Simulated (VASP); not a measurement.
# TiPt8 (I4/mmm) in VASP: single point with r2SCAN

Aim: the single point of TiPt8 with r2SCAN.

All numbers are computed with VASP 6.6.1; they aren't measurements. Logs are shortened: lines on timing, memory, paths and dates and some standing lists are left out, and cuts for length are marked.

### Step 1. The cell of the first run

Symmetry: I4/mmm, No. 139, tetragonal system. The conventional cell has a = 8.244 Å, b = 8.244 Å, c = 3.855 Å, α = 90.00°, β = 90.00°, γ = 90.00°. Ti (site symmetry 4/mmm) has 12 Pt at 2.70 to 2.71 Å within 3.6 Å. Within 3.5 Å of Pt (site symmetry m2m) lie 10 Pt at 2.67 to 2.81 Å and 2 Ti at 2.70 Å. Pt (site symmetry m2m) has 1 Ti at 2.71 Å and 11 Pt at 2.72 to 2.81 Å within 3.6 Å.

### Step 2. Single point, r2SCAN

The input, POSCAR:

```
TiPt8
1.0
   -4.1221925500      4.1221925500      1.9274937700
    4.1221925500     -4.1221925500      1.9274937700
    4.1221925500      4.1221925500     -1.9274937700
Ti Pt
1 8
Direct
    0.0000000000      0.0000000000      0.0000000000
    0.3379042711      0.3379042711      0.6758085422
    0.3379042711      0.6620957289      0.0000000000
    0.6620957289      0.6620957289      0.3241914578
    0.6620957289      0.3379042711      0.0000000000
    0.0000000000      0.3292867695      0.3292867695
    0.3292867695      0.0000000000      0.3292867695
    0.0000000000      0.6707132305      0.6707132305
    0.6707132305      0.0000000000      0.6707132305
```

The input, INCAR.step1:

```
SYSTEM = TiPt8
  PREC = Accurate
  ENCUT = 520
  ISMEAR = -1
  SIGMA = 0.1
  LREAL = .False.
  LASPH = .True.
  NELM = 80
  NBANDS = 56
  GGA = PE
  ALGO = Normal
  EDIFF = 1E-4
  LWAVE = .True.
  LCHARG = .False.
```

The input, INCAR.step2:

```
SYSTEM = TiPt8
  PREC = Accurate
  ENCUT = 520
  EDIFF = 1E-6
  ISMEAR = -1
  SIGMA = 0.1
  LREAL = .False.
  LASPH = .True.
  NELM = 80
  ALGO = Normal
  ISIF = 2
  LWAVE = .False.
  LCHARG = .True.
  METAGGA = R2SCAN
  LMIXTAU = .True.
  LELF = .True.
  LVHAR = .True.
  NBANDS = 56
  ISTART = 1
```

The input, KPOINTS:

```
Automatic mesh
0
Gamma
  9 9 9
  0 0 0
```

Potentials or basis: VASP PAW PBE potentials, release 64 (Ti_sv, Pt).

Launch:

```console
cat potpaw_PBE.64/Ti_sv/POTCAR potpaw_PBE.64/Pt/POTCAR > POTCAR
cp INCAR.step1 INCAR
mpirun -np 1 vasp_std > vasp.out
cp INCAR.step2 INCAR
mpirun -np 1 vasp_std > vasp.out
```

OUTCAR:

```text
SYSTEM = TiPt8
   PREC = Accurate
   ENCUT = 520
   EDIFF = 1E-6
   ISMEAR = -1
   LREAL = .False.
   LASPH = .True.
   NELM = 80
   ISIF = 2
   METAGGA = R2SCAN
   ISTART = 1

 ion  position               nearest neighbor table
   1  0.000  0.000  0.000-   4 2.70   5 2.70   3 2.70   2 2.70   4 2.70   5 2.70   3 2.70   2 2.70
                             9 2.71   6 2.71   7 2.71   8 2.71
   2  0.338  0.338  0.676-   3 2.67   5 2.67   1 2.70   1 2.70   9 2.72   8 2.72   8 2.72   9 2.72
                             6 2.79   7 2.79   4 2.81   4 2.81
   3  0.338  0.662  0.000-   2 2.67   4 2.67   1 2.70   1 2.70   6 2.72   9 2.72   6 2.72   9 2.72
                             8 2.79   7 2.79   5 2.81   5 2.81
   4  0.662  0.662  0.324-   3 2.67   5 2.67   1 2.70   1 2.70   6 2.72   7 2.72   7 2.72   6 2.72
                             9 2.79   8 2.79   2 2.81   2 2.81
   5  0.662  0.338  0.000-   2 2.67   4 2.67   1 2.70   1 2.70   7 2.72   8 2.72   7 2.72   8 2.72
                             6 2.79   9 2.79   3 2.81   3 2.81
   6  0.000  0.329  0.329-   1 2.71   4 2.72   3 2.72   4 2.72   3 2.72   9 2.77   9 2.77   7 2.77
                             7 2.77   5 2.79   2 2.79   8 2.81
   7  0.329  0.000  0.329-   1 2.71   4 2.72   5 2.72   4 2.72   5 2.72   8 2.77   6 2.77   6 2.77
                             8 2.77   3 2.79   2 2.79   9 2.81
   8  0.000  0.671  0.671-   1 2.71   2 2.72   5 2.72   5 2.72   2 2.72   7 2.77   9 2.77   9 2.77
                             7 2.77   3 2.79   4 2.79   6 2.81
   9  0.671  0.000  0.671-   1 2.71   2 2.72   3 2.72   3 2.72   2 2.72   6 2.77   8 2.77   8 2.77
                             6 2.77   5 2.79   4 2.79   7 2.81

  LATTYP: Found a body centered tetragonal cell.
 ALAT       =     8.2443851000
 C/A-ratio  =     0.4675894555

  Lattice vectors:

 A1 = (  -4.1221925500,   4.1221925500,   1.9274937700)
 A2 = (   4.1221925500,  -4.1221925500,   1.9274937700)
 A3 = (   4.1221925500,   4.1221925500,  -1.9274937700)

Analysis of symmetry for initial positions (statically):
=====================================================================
 Subroutine PRICEL returns:
 Original cell was already a primitive cell.

 Routine SETGRP: Setting up the symmetry group for a
 body centered tetragonal supercell.

 Subroutine GETGRP returns: Found 16 space group operations
 (whereof 16 operations were pure point group operations)
 out of a pool of 16 trial point group operations.

The static configuration has the point symmetry D_4h.

Analysis of symmetry for dynamics (positions and initial velocities):
=====================================================================
 Subroutine PRICEL returns:
 Original cell was already a primitive cell.

 Routine SETGRP: Setting up the symmetry group for a
 body centered tetragonal supercell.

 Subroutine GETGRP returns: Found 16 space group operations
 (whereof 16 operations were pure point group operations)
 out of a pool of 16 trial point group operations.

The dynamic configuration has the point symmetry D_4h.

 Subroutine INISYM returns: Found 16 space group operations
 (whereof 16 operations are pure point group operations),
 and found     1 'primitive' translations

----------------------------------------------------------------------------------------

                                     Primitive cell

  volume of cell :     131.0115

  direct lattice vectors                    reciprocal lattice vectors
    -4.122192550  4.122192550  1.927493770     0.000000000  0.121294674  0.259404211
     4.122192550 -4.122192550  1.927493770     0.121294674  0.000000000  0.259404211
     4.122192550  4.122192550 -1.927493770     0.121294674  0.121294674  0.000000000

  length of vectors
     6.140046830  6.140046830  6.140046830     0.286361559  0.286361559  0.171536572

  position of ions in fractional coordinates (direct lattice)
     0.000000000  0.000000000  0.000000000
     0.337904271  0.337904271  0.675808542
     0.337904271  0.662095729  0.000000000
     0.662095729  0.662095729  0.324191458
     0.662095729  0.337904271  0.000000000
     0.000000000  0.329286770  0.329286770
     0.329286770  0.000000000  0.329286770
     0.000000000  0.670713230  0.670713230
     0.670713230  0.000000000  0.670713230

  ion indices of the primitive-cell ions
   primitive index   ion index
                 1           1
                 2           2
                 3           3
                 4           4
                 5           5
                 6           6
                 7           7
                 8           8
                 9           9

----------------------------------------------------------------------------------------

 KPOINTS: Automatic mesh

Automatic generation of k-mesh.
 Grid dimensions read from file:
 generate k-points for:    9    9    9

 Generating k-lattice:

  Cartesian coordinates                     Fractional coordinates (reciprocal lattice)
     0.000000000  0.013477186  0.028822690     0.111111111  0.000000000  0.000000000
     0.013477186  0.000000000  0.028822690     0.000000000  0.111111111  0.000000000
     0.013477186  0.013477186  0.000000000     0.000000000  0.000000000  0.111111111

  Length of vectors
     0.031817951  0.031817951  0.019059619

  Shift w.r.t. Gamma in fractional coordinates (k-lattice)
     0.000000000  0.000000000  0.000000000

 Subroutine IBZKPT returns following result:
 ===========================================

 Found     75 irreducible k-points:

 Following reciprocal coordinates:
            Coordinates               Weight
  0.000000  0.000000  0.000000      1.000000
  0.111111 -0.000000  0.000000      8.000000
  0.222222  0.000000 -0.000000      8.000000
  0.333333  0.000000 -0.000000      8.000000
  0.444444  0.000000 -0.000000      8.000000
  0.111111  0.111111  0.000000      8.000000
[... 16 lines left out ...]
 -0.333333  0.333333  0.000000      4.000000
  0.444444  0.444444  0.000000      8.000000
 [... further k-points ...]
   k-points           NKPTS =     75   k-points in BZ     NKDIM =     75   number of bands    NBANDS=     56
   number of dos      NEDOS =    301   number of ions     NIONS =      9
   total plane-waves  NPLWV = 110592
   dimension x,y,z NGX =    48 NGY =   48 NGZ =   48
   dimension x,y,z NGXF=    96 NGYF=   96 NGZF=   96
   ions per type =               1   8
   NGX,Y,Z   is equivalent  to a cutoff of  13.00, 13.00, 13.00 a.u.
   NGXF,Y,Z  is equivalent  to a cutoff of  25.99, 25.99, 25.99 a.u.
 SYSTEM =  TiPt8
   PREC   = accura    normal or accurate (medium, high low for compatibility)
   ISTART =      1    job   : 0-new  1-cont  2-samecut
   ICHARG =      0    charge: 1-file 2-atom 10-const
   ISPIN  =      1    spin polarized calculation?
   LNONCOLLINEAR =      F non collinear calculations
   LSORBIT =      F    spin-orbit coupling
   LASPH  =      T    aspherical Exc in radial PAW
   ENCUT  =  520.0 eV  38.22 Ry    6.18 a.u.  11.42 11.42 11.42*2*pi/ulx,y,z
   NELM   =     80;   NELMIN=  2; NELMDL=  0     # of ELM steps
   EDIFF  = 0.1E-05   stopping-criterion for ELM
   LREAL  =      F    real-space projection
   EDIFFG = 0.1E-04   stopping-criterion for IOM
   NSW    =      0    number of steps for IOM
   IBRION =     -1    ionic relax: 0-MD 1-quasi-New 2-CG
   NFREE  =      0    steps in history (QN), initial steepest desc. (CG)
   ISIF   =      2    stress and relaxation
   ISYM   =      2    0-nonsym 1-usesym 2-fastsym
   POTIM  = 0.5000    time-step for ionic-motion
   TEBEG  =    0.0;   TEEND  =   0.0 temperature during run
   PSTRESS=    0.0 pullay stress
   NELECT =      92.0000    total number of electrons
   NUPDOWN=      -1.0000    fix difference up-down
   EMIN   =  10.00;   EMAX   =-10.00  energy-range for DOS
   EFERMI =   0.00;   METHOD = LEGACY
   ISMEAR =    -1;   SIGMA  =   0.10  broadening in eV -4-tet -1-fermi 0-gaus
   EFERMI_NEDOS =   21; number of points for ismear=-14 and -15
   IALGO  =     38    algorithm
   IMIX   =      4    mixing-type and parameters
     AMIX     =   0.40;   BMIX     =  1.00
     AMIX_MAG =   1.60;   BMIX_MAG =  1.00
  volume/ion in A,a.u.               =      14.56        98.23
  Fermi-wavevector in a.u.,A,eV,Ry     =   1.455127  2.749792 28.808907  2.117395
  Thomas-Fermi vector in A             =   2.572198
   LORBIT       =      0    0 simple, 1 ext, 2 COOP (PROOUT), +10 PAW based schemes
   METAGGA = R2SCAN    functional components
   LHFCALC =     F    Hartree Fock is set to
   AEXX    =    0.0000 exact exchange contribution
   IVDW    =     0    specifies the selected vdW correction
   LEPSILON=     F    determine dielectric tensor
   LRPA    =     F    only Hartree local field effects (RPA)
 non-spin polarized calculation
  energy-cutoff  :      520.00
  volume of cell :      131.01
 maximum number of plane-waves:      3559
 NGX is ok and might be reduce to    48

 number of electron      92.0000004 magnetization

 Free energy of the ion-electron system (eV)
  ---------------------------------------------------
  ext. energy  EPLUGINS =         0.00000000
  ---------------------------------------------------
  free energy    TOTEN  =      -429.25521410 eV

  energy without entropy =     -429.01724390  energy(sigma->0) =     -429.13622900

 E-fermi :  11.6528     XC(G=0): -14.7236

 val. band max:       11.6494585419   @ k =  -0.4444   0.1111   0.0000
 cond. band min:      11.6539309300   @ k =  -0.2222  -0.4444   0.1111
 fundamental gap:      0.0044723881
 Fermi energy:        11.6528234922

 k-point     1 :       0.0000    0.0000    0.0000
  band No.  band energies     occupation
      1     -48.2789      2.00000
      2     -23.4918      2.00000
      3     -23.4918      2.00000
      4     -23.4793      2.00000
      5       0.9918      2.00000
      6       4.2821      2.00000
[... 48 lines left out ...]
     55      16.3991      0.00000
     56      16.4502      0.00000

 k-point     2 :       0.1111   -0.0000    0.0000
  band No.  band energies     occupation
      1     -48.2788      2.00000
      2     -23.4916      2.00000
      3     -23.4915      2.00000
      4     -23.4816      2.00000
      5       1.2082      2.00000
      6       4.4176      2.00000
[... 48 lines left out ...]
     55      16.1447      0.00000
     56      16.7626      0.00000

 k-point     3 :       0.2222    0.0000   -0.0000
  band No.  band energies     occupation
      1     -48.2785      2.00000
      2     -23.4910      2.00000
      3     -23.4909      2.00000
      4     -23.4874      2.00000
      5       1.8276      2.00000
      6       4.7119      2.00000
[... 1172 lines left out ...]
 k-point    23 :      -0.3333    0.3333    0.0000
  band No.  band energies     occupation
      1     -48.2789      2.00000
      2     -23.4922      2.00000
      3     -23.4918      2.00000
      4     -23.4793      2.00000
      5       1.6734      2.00000
      6       3.4137      2.00000
[... 48 lines left out ...]
     55      15.2620      0.00000
     56      15.3199      0.00000

 k-point    24 :       0.4444    0.4444    0.0000
  band No.  band energies     occupation
      1     -48.2788      2.00000
      2     -23.4920      2.00000
      3     -23.4916      2.00000
      4     -23.4816      2.00000
      5       2.4793      2.00000
      6       2.7965      2.00000
[... 48 lines left out ...]
     55      14.9912      0.00000
     56      15.1627      0.00000

 [... further k-points ...]

------------------------ aborting loop because EDIFF is reached ----------------------------------------

  FORCE on cell =-STRESS in cart. coord.  units (eV):
  Direction    XX          YY          ZZ          XY          YZ          ZX
  --------------------------------------------------------------------------------------
  -------------------------------------------------------------------------------------
  Total       10.5099383     10.5099383     10.7423803      0.0000000      0.0000000      0.0000000
  in kB      128.5290284    128.5290284    131.3716289      0.0000000      0.0000000      0.0000000
  external PRESSURE =     129.4765619 kB  Pullay stress =       0.0000000 kB

 VOLUME and BASIS-vectors are now :
 -----------------------------------------------------------------------------
  energy-cutoff  :      520.00
  volume of cell :      131.01
      direct lattice vectors                 reciprocal lattice vectors
    -4.122192550  4.122192550  1.927493770     0.000000000  0.121294674  0.259404211
     4.122192550 -4.122192550  1.927493770     0.121294674  0.000000000  0.259404211
     4.122192550  4.122192550 -1.927493770     0.121294674  0.121294674  0.000000000

 POSITION                                       TOTAL-FORCE (eV/Angst)
 -----------------------------------------------------------------------------------
      0.00000      0.00000      0.00000         0.000000      0.000000     -0.000000
      2.78581      2.78581      0.00000        -0.010831     -0.010831     -0.000000
      1.33638     -1.33638      1.92749         0.010831     -0.010831     -0.000000
      1.33638      1.33638      1.92749         0.010831      0.010831      0.000000
     -1.33638      1.33638      1.92749        -0.010831      0.010831     -0.000000
      2.71477      0.00000      0.00000         0.010614      0.000000     -0.000000
      0.00000      2.71477      0.00000         0.000000      0.010614     -0.000000
      5.52962      0.00000      0.00000        -0.010614      0.000000     -0.000000
      0.00000      5.52962      0.00000         0.000000     -0.010614     -0.000000
 -----------------------------------------------------------------------------------
    total drift:                               -0.000000     -0.000000      0.000000

  FREE ENERGIE OF THE ION-ELECTRON SYSTEM (eV)
  ---------------------------------------------------
  free  energy   TOTEN  =      -429.2552141032 eV

  energy  without entropy=     -429.0172438980  energy(sigma->0) =     -429.13622900
```

Wall time 86 min (1 thread of Oxide Virtual Turin-like, shared host); peak memory 0.6 GiB.

Results:

```
Free energy            : -429.2552 eV
Pressure               : 12.9 GPa
Largest force          : 0.015 eV/Å
Band gap on the k mesh : zero (bands 46 and 47 overlap by 1.53 eV)
```

Forces in eV/Å, atoms in the order of the input:
```
Ti   0.000  0.000  0.000
Pt  -0.011 -0.011  0.000
Pt   0.011 -0.011  0.000
Pt   0.011  0.011  0.000
Pt  -0.011  0.011  0.000
Pt   0.011  0.000  0.000
Pt   0.000  0.011  0.000
Pt  -0.011  0.000  0.000
Pt   0.000 -0.011  0.000
```

Levels at points of the mesh, in eV from the Fermi level:
```csv
k point,band 42,band 43,band 44,band 45,band 46,band 47,band 48,band 49,band 50,band 51
"(0.00, 0.00, 0.00)",-1.00,-0.98,-0.97,-0.97,-0.93,-0.65,-0.65,-0.61,0.86,1.60
```

Caveat: the cell stands under pressure; the PAW data sets were made with another functional, which shifts forces and pressure a little; spin-orbit coupling is left out, which moves the levels of the heavy elements.
